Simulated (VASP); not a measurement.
# Be8Se7 (a cell with a defect) in VASP: relaxation of the atoms with PBE

Aim: the relaxation of the atoms of Be8Se7 (a cell with a defect) with PBE.

Program: VASP 6.6.1. These are calculated values, not measurements. Logs are shortened: lines on timing, memory, paths and dates and some standing lists are left out, and cuts for length are marked.

## (1) The cell of the first run

The cell holds a defect, 15 atoms: a = 7.322 Å, b = 7.322 Å, c = 7.322 Å, α = 60.00°, β = 60.00°, γ = 60.00°.

## (2) Relaxation of the atoms, PBE (atoms taken out)

Contents of INCAR:

```
  PREC = Accurate
  ENCUT = 520
  EDIFF = 1E-7
  ISMEAR = 0
  SIGMA = 0.05
  LREAL = F
  LASPH = T
  NELM = 120
  ALGO = Normal
  ISIF = 2
  LWAVE = F
  LCHARG = F
  GGA = PE
  IBRION = 2
  NSW = 80
  EDIFFG = -0.02
  NELECT = 56.0
  GGA_COMPAT = F
  NELMIN = 4
  KPAR = 4
```

Contents of KPOINTS:

```
Automatic mesh
0
Gamma
  4 4 4
```

Contents of POSCAR:

```
Be8Se7
1.0
    0.0000000000      5.1776691797     -5.1776691797
    5.1776691797      5.1776691797      0.0000000000
    5.1776691797      0.0000000000     -5.1776691797
Be Se
8 7
Direct
    0.0000000000      0.0000000000      0.5000000000
    0.0000000000      0.5000000000      0.5000000000
    0.5000000000      0.0000000000      0.5000000000
    0.5000000000      0.5000000000      0.5000000000
    0.0000000000      0.0000000000      1.0000000000
    0.0000000000      0.5000000000      1.0000000000
    0.5000000000      0.0000000000      1.0000000000
    0.5000000000      0.5000000000      1.0000000000
    0.1250000000      0.6250000000      0.1250000000
    0.3750000000      0.1250000000      0.1250000000
    0.6250000000      0.6250000000      0.1250000000
    0.1250000000      0.1250000000      0.6250000000
    0.1250000000      0.6250000000      0.6250000000
    0.6250000000      0.1250000000      0.6250000000
    0.6250000000      0.6250000000      0.6250000000
```

Potentials or basis: VASP PAW PBE potentials, release 64 (Be, Se).

Command:

```bash
$ cat potpaw_PBE.64/Be/POTCAR potpaw_PBE.64/Se/POTCAR > POTCAR
$ mpirun -np 4 vasp_std > vasp.out
```

OUTCAR:

```text
PREC = Accurate
   ENCUT = 520
   EDIFF = 1E-7
   ISMEAR = 0
   LREAL = F
   LASPH = T
   NELM = 120
   ISIF = 2
   GGA = PE
   IBRION = 2
   NSW = 80
   EDIFFG = -0.02
   NELECT = 56.0
   NELMIN = 4

 ion  position               nearest neighbor table
   1  0.000  0.000  0.500-  12 2.24  13 2.24  14 2.24
   2  0.000  0.500  0.500-   9 2.24  12 2.24  13 2.24  15 2.24
   3  0.500  0.000  0.500-  12 2.24  14 2.24  15 2.24
   4  0.500  0.500  0.500-  11 2.24  13 2.24  14 2.24  15 2.24
   5  0.000  0.000  0.000-   9 2.24  12 2.24
   6  0.000  0.500  0.000-   9 2.24  11 2.24  13 2.24
   7  0.500  0.000  0.000-  10 1.29  11 2.24  14 2.24
   8  0.500  0.500  0.000-   9 2.24  11 2.24  15 2.24
   9  0.125  0.625  0.125-   2 2.24   5 2.24   6 2.24   8 2.24
  10  0.375  0.125  0.125-   7 1.29
  11  0.625  0.625  0.125-   4 2.24   6 2.24   7 2.24   8 2.24
  12  0.125  0.125  0.625-   1 2.24   2 2.24   3 2.24   5 2.24
  13  0.125  0.625  0.625-   1 2.24   2 2.24   4 2.24   6 2.24
  14  0.625  0.125  0.625-   1 2.24   3 2.24   4 2.24   7 2.24
  15  0.625  0.625  0.625-   2 2.24   3 2.24   4 2.24   8 2.24

 -----------------------------------------------------------------------------
|                                                                             |
|           W    W    AA    RRRRR   N    N  II  N    N   GGGG   !!!           |
|           W    W   A  A   R    R  NN   N  II  NN   N  G    G  !!!           |
|           W    W  A    A  R    R  N N  N  II  N N  N  G       !!!           |
|           W WW W  AAAAAA  RRRRR   N  N N  II  N  N N  G  GGG   !            |
|           WW  WW  A    A  R   R   N   NN  II  N   NN  G    G                |
|           W    W  A    A  R    R  N    N  II  N    N   GGGG   !!!           |
|                                                                             |
|     The distance between some ions is very small. Please check the          |
|     nearest-neighbor list in the OUTCAR file.                               |
|     I HOPE YOU KNOW WHAT YOU ARE DOING!                                     |
|                                                                             |
 -----------------------------------------------------------------------------

  LATTYP: Found a face centered cubic cell.
 ALAT       =    10.3553383594

  Lattice vectors:

 A1 = (   0.0000000000,   5.1776691797,  -5.1776691797)
 A2 = (   5.1776691797,   5.1776691797,   0.0000000000)
 A3 = (   5.1776691797,   0.0000000000,  -5.1776691797)

Analysis of symmetry for initial positions (statically):
=====================================================================
 Subroutine PRICEL returns:
 Original cell was already a primitive cell.

 Routine SETGRP: Setting up the symmetry group for a
 face centered cubic supercell.

 Subroutine GETGRP returns: Found  4 space group operations
 (whereof  4 operations were pure point group operations)
 out of a pool of 48 trial point group operations.

The static configuration has the point symmetry C_2v.

Analysis of symmetry for dynamics (positions and initial velocities):
=====================================================================
 Subroutine PRICEL returns:
 Original cell was already a primitive cell.

 Routine SETGRP: Setting up the symmetry group for a
 face centered cubic supercell.

 Subroutine GETGRP returns: Found  4 space group operations
 (whereof  4 operations were pure point group operations)
 out of a pool of 48 trial point group operations.

The dynamic configuration has the point symmetry C_2v.

 Subroutine INISYM returns: Found  4 space group operations
 (whereof  4 operations are pure point group operations),
 and found     1 'primitive' translations

----------------------------------------------------------------------------------------

                                     Primitive cell

  volume of cell :     277.6086

  direct lattice vectors                    reciprocal lattice vectors
     0.000000000  5.177669180 -5.177669180    -0.096568549  0.096568549 -0.096568549
     5.177669180  5.177669180  0.000000000     0.096568549  0.096568549  0.096568549
     5.177669180  0.000000000 -5.177669180     0.096568549 -0.096568549 -0.096568549

  length of vectors
     7.322329975  7.322329975  7.322329975     0.167261633  0.167261633  0.167261633

[... 33 lines left out ...]
                15          15

----------------------------------------------------------------------------------------

 KPOINTS: Automatic mesh

Automatic generation of k-mesh.
 Grid dimensions read from file:
 generate k-points for:    4    4    4

 Generating k-lattice:

  Cartesian coordinates                     Fractional coordinates (reciprocal lattice)
    -0.024142137  0.024142137 -0.024142137     0.250000000  0.000000000  0.000000000
     0.024142137  0.024142137  0.024142137     0.000000000  0.250000000  0.000000000
     0.024142137 -0.024142137 -0.024142137     0.000000000  0.000000000  0.250000000

  Length of vectors
     0.041815408  0.041815408  0.041815408

  Shift w.r.t. Gamma in fractional coordinates (k-lattice)
     0.000000000  0.000000000  0.000000000

 Subroutine IBZKPT returns following result:
 ===========================================

 Found     18 irreducible k-points:

 Following reciprocal coordinates:
            Coordinates               Weight
  0.000000  0.000000  0.000000      1.000000
  0.250000  0.000000  0.000000      4.000000
  0.000000  0.250000  0.000000      4.000000
  0.500000  0.000000  0.000000      2.000000
  0.000000  0.500000  0.000000      2.000000
  0.250000  0.250000  0.000000      4.000000
[... 10 lines left out ...]
 -0.250000  0.500000  0.250000      4.000000
  0.500000  0.250000 -0.250000      2.000000
   k-points           NKPTS =     18   k-points in BZ     NKDIM =     18   number of bands    NBANDS=     36
   number of dos      NEDOS =    301   number of ions     NIONS =     15
   total plane-waves  NPLWV = 157464
   dimension x,y,z NGX =    54 NGY =   54 NGZ =   54
   dimension x,y,z NGXF=   108 NGYF=  108 NGZF=  108
   ions per type =               8   7
   NGX,Y,Z   is equivalent  to a cutoff of  12.26, 12.26, 12.26 a.u.
   NGXF,Y,Z  is equivalent  to a cutoff of  24.52, 24.52, 24.52 a.u.
 SYSTEM =  unknown system
   PREC   = accura    normal or accurate (medium, high low for compatibility)
   ISTART =      0    job   : 0-new  1-cont  2-samecut
   ICHARG =      2    charge: 1-file 2-atom 10-const
   ISPIN  =      1    spin polarized calculation?
   LNONCOLLINEAR =      F non collinear calculations
   LSORBIT =      F    spin-orbit coupling
   LASPH  =      T    aspherical Exc in radial PAW
   ENCUT  =  520.0 eV  38.22 Ry    6.18 a.u.  13.61 13.61 13.61*2*pi/ulx,y,z
   NELM   =    120;   NELMIN=  4; NELMDL= -5     # of ELM steps
   EDIFF  = 0.1E-06   stopping-criterion for ELM
   LREAL  =      F    real-space projection
   EDIFFG = -.2E-01   stopping-criterion for IOM
   NSW    =     80    number of steps for IOM
   IBRION =      2    ionic relax: 0-MD 1-quasi-New 2-CG
   NFREE  =      1    steps in history (QN), initial steepest desc. (CG)
   ISIF   =      2    stress and relaxation
   ISYM   =      2    0-nonsym 1-usesym 2-fastsym
   POTIM  = 0.5000    time-step for ionic-motion
   TEBEG  =    0.0;   TEEND  =   0.0 temperature during run
   PSTRESS=    0.0 pullay stress
   NELECT =      56.0000    total number of electrons
   NUPDOWN=      -1.0000    fix difference up-down
   EMIN   =  10.00;   EMAX   =-10.00  energy-range for DOS
   EFERMI =   0.00;   METHOD = LEGACY
   ISMEAR =     0;   SIGMA  =   0.05  broadening in eV -4-tet -1-fermi 0-gaus
   EFERMI_NEDOS =   21; number of points for ismear=-14 and -15
   IALGO  =     38    algorithm
   IMIX   =      4    mixing-type and parameters
     AMIX     =   0.40;   BMIX     =  1.00
     AMIX_MAG =   1.60;   BMIX_MAG =  1.00
  volume/ion in A,a.u.               =      18.51       124.89
  Fermi-wavevector in a.u.,A,eV,Ry     =   0.960122  1.814368 12.542324  0.921835
  Thomas-Fermi vector in A             =   2.089379
   LORBIT       =      0    0 simple, 1 ext, 2 COOP (PROOUT), +10 PAW based schemes
   GGA     = PE    functional components
   LHFCALC =     F    Hartree Fock is set to
   AEXX    =    0.0000 exact exchange contribution
   IVDW    =     0    specifies the selected vdW correction
   LEPSILON=     F    determine dielectric tensor
   LRPA    =     F    only Hartree local field effects (RPA)
 conjugate gradient relaxation of ions
 non-spin polarized calculation
 Gauss-broadening in eV      SIGMA  =   0.05
  energy-cutoff  :      520.00
  volume of cell :      277.61
 maximum number of plane-waves:      7523
   NGX = 27   NGY = 27   NGZ = 27

--------------------------------------- Ionic step        1  -------------------------------------------

 number of electron      56.0000000 magnetization

 Free energy of the ion-electron system (eV)
  ---------------------------------------------------
  ext. energy  EPLUGINS =         0.00000000
  ---------------------------------------------------
  free energy    TOTEN  =       -55.57905041 eV

  energy without entropy =      -55.57905041  energy(sigma->0) =      -55.57905041

------------------------ aborting loop because EDIFF is reached ----------------------------------------

  FORCE on cell =-STRESS in cart. coord.  units (eV):
  Direction    XX          YY          ZZ          XY          YZ          ZX
  --------------------------------------------------------------------------------------
  -------------------------------------------------------------------------------------
  Total       51.2180601    -18.8297801    -18.8297801      0.0000000      0.4020313      0.0000000
  in kB      295.5975413   -108.6733210   -108.6733210      0.0000000      2.3202648      0.0000000
  external PRESSURE =      26.0836331 kB  Pullay stress =       0.0000000 kB
[... 128 lines left out ...]
  FREE ENERGIE OF THE ION-ELECTRON SYSTEM (eV)
  ---------------------------------------------------
  free  energy   TOTEN  =       -54.6517644266 eV

  energy  without entropy=      -54.6444211474  energy(sigma->0) =      -54.64809279

[... ionic steps 4 to 26 ...]

--------------------------------------- Ionic step       27  -------------------------------------------

 number of electron      56.0000000 magnetization

------------------------ aborting loop because EDIFF is reached ----------------------------------------
[... 93 lines left out ...]
--------------------------------------- Ionic step       29  -------------------------------------------

 number of electron      56.0000000 magnetization

 Free energy of the ion-electron system (eV)
  ---------------------------------------------------
  ext. energy  EPLUGINS =         0.00000000
  ---------------------------------------------------
  free energy    TOTEN  =       -68.64269921 eV

  energy without entropy =      -68.64269921  energy(sigma->0) =      -68.64269921

 E-fermi :   2.5578     XC(G=0):  -8.7960

 val. band max:        2.3043356540   @ k =   0.0000   0.0000   0.0000
 cond. band min:       4.0521102969   @ k =   0.0000   0.0000   0.0000
 fundamental gap:      1.7477746429
 Fermi energy:         2.5578061484

 k-point     1 :       0.0000    0.0000    0.0000
  band No.  band energies     occupation
      1     -10.9293      2.00000
      2     -10.0249      2.00000
      3      -9.9209      2.00000
      4      -9.4446      2.00000
      5      -9.3934      2.00000
      6      -9.3179      2.00000
[... 733 lines left out ...]
  FREE ENERGIE OF THE ION-ELECTRON SYSTEM (eV)
  ---------------------------------------------------
  free  energy   TOTEN  =       -68.6426992099 eV

  energy  without entropy=      -68.6426992099  energy(sigma->0) =      -68.64269921

 reached required accuracy - stopping structural energy minimisation
```

It took 36 min on 4 MPI ranks of Oxide Virtual Turin-like, shared host; peak memory 0.49 GiB.

Results:

* Free energy: -68.6427 eV
* Largest force after relaxing: 0.008 eV/Å

Forces in eV/Å, atoms in the order of the input:
```
Be   0.000  0.004  0.003
Be  -0.007  0.000  0.000
Be   0.000  0.003  0.004
Be   0.008  0.000  0.000
Be  -0.001  0.000  0.000
Be   0.000 -0.003 -0.004
Be  -0.008  0.000  0.000
Be   0.000 -0.004 -0.003
Se   0.001  0.000  0.000
Se   0.002  0.000  0.000
Se   0.000 -0.001 -0.001
Se   0.001  0.000  0.000
Se   0.002 -0.003  0.003
Se   0.000  0.001  0.001
Se   0.002  0.003 -0.003
```

Final structure:
```
Be Se
1.0
     0.00000    5.17767   -5.17767
     5.17767    5.17767    0.00000
     5.17767    0.00000   -5.17767
Be Se
8 7
Cartesian
  7.7944 5.3361 -2.7962
  5.5503 7.7665 -7.7665
  7.7944 7.5591 -5.0193
  5.0290 5.1777 -5.1777
  10.3063 5.1777 -5.1777
  7.7944 2.7962 -5.3361
  9.7340 7.7665 -7.7665
  7.7944 5.0193 -7.5591
  4.2360 3.8720 -1.3057
  1.5419 2.5888 -2.5888
  3.5416 6.3663 -3.9890
  4.2360 1.3057 -3.8720
  6.5046 3.9935 -3.9935
  3.5416 3.9890 -6.3663
  6.5046 6.3618 -6.3618
```

Levels at points of the mesh, in eV from the Fermi level:
```
           k point  band 24  band 25  band 26  band 27  band 28  band 29  band 30  band 31  band 32  band 33
(0.00, 0.00, 0.00)    -1.08    -1.04    -0.34    -0.34    -0.25     1.49     2.70     3.02     3.88     4.04
(0.50, 0.00, 0.00)    -1.57    -1.19    -1.01    -0.77    -0.50     1.92     2.61     3.54     3.79     4.13
(0.00, 0.50, 0.00)    -1.44    -1.27    -0.91    -0.65    -0.54     1.97     2.08     3.69     3.76     4.13
(0.50, 0.50, 0.00)    -1.30    -1.24    -1.16    -1.10    -0.83     2.62     2.74     3.23     3.31     4.38
(0.00, 0.50, 0.50)    -1.41    -1.13    -1.12    -0.98    -0.72     1.81     2.07     3.65     3.83     3.85
```

Caveat: the cell carries a net charge on a neutralising background, which shifts energy and pressure; the cell differs from its parent crystal (atoms taken out); the cell is charged against a uniform background, so pressure and absolute levels hang on convention.
